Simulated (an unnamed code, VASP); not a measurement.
**Te2Mo: VASP beside the unnamed code**

```
Te Mo
1.0
     3.55666    0.00000    0.00000
    -1.77833    3.08016    0.00000
     0.00000    0.00000   41.61353
Te Mo
8 4
Direct
  0.33333 0.66667 0.18023
  0.33333 0.66667 0.26713
  0.66667 0.33333 0.36444
  0.66667 0.33333 0.45134
  0.33333 0.66667 0.54866
  0.33333 0.66667 0.63556
  0.66667 0.33333 0.73287
  0.66667 0.33333 0.81977
  0.66667 0.33333 0.22368
  0.33333 0.66667 0.40789
  0.66667 0.33333 0.59211
  0.33333 0.66667 0.77632
```

Alike in both runs: task relaxation of the atoms; functional PBE; k mesh 9 × 9 × 1; occupations gaussian, width 0.05 eV; no spin polarisation.

|  | VASP | unnamed code |
| --- | --- | --- |
| version | VASP 6.6.1 | unnamed code |
| potentials or method | VASP PAW PBE potentials, release 64 (Te, Mo_sv) | scalar-relativistic, plane waves, PAW |
| plane-wave cutoff (eV) | 520 | 420 |
| valence electrons in the cell | 104 | 184 |

```tsv
	VASP	unnamed code	unnamed code less VASP
gap on the k mesh at the Fermi level, each at its own relaxed structure (eV)	1.04	1.04	+0.001
```

VASP's potentials hold 104 valence electrons a cell and the unnamed code's 184, so a difference there can come from the potentials and not from the codes. The unnamed code's warnings: xc potential rough in thin density.

Spin-orbit coupling is off throughout. Noted on VASP's run: the relaxation stopped at its first step, so nothing moved.

Time and hardware:

|  | VASP | unnamed code |
| --- | --- | --- |
| wall time | not given | 51 s |
| run on | 4 cores (one MPI rank each) | 4 threads |
| processor | Intel Xeon Platinum 8488C (Sapphire Rapids) | Intel Xeon Platinum 8488C (Sapphire Rapids) |
| launch command | `mpirun -np 4 vasp_std > vasp.out` | `dft run input.yaml --threads 4 --pin off --max-ram 8192MiB --backend cpu --events-out ev --progress --plain --runs-dir out` |

Each run was timed once on a host shared with other jobs, which can slow it. The unnamed code's time covers its whole relaxation, of 2 steps. The unnamed code was a development build. These times show the scale of the cost.
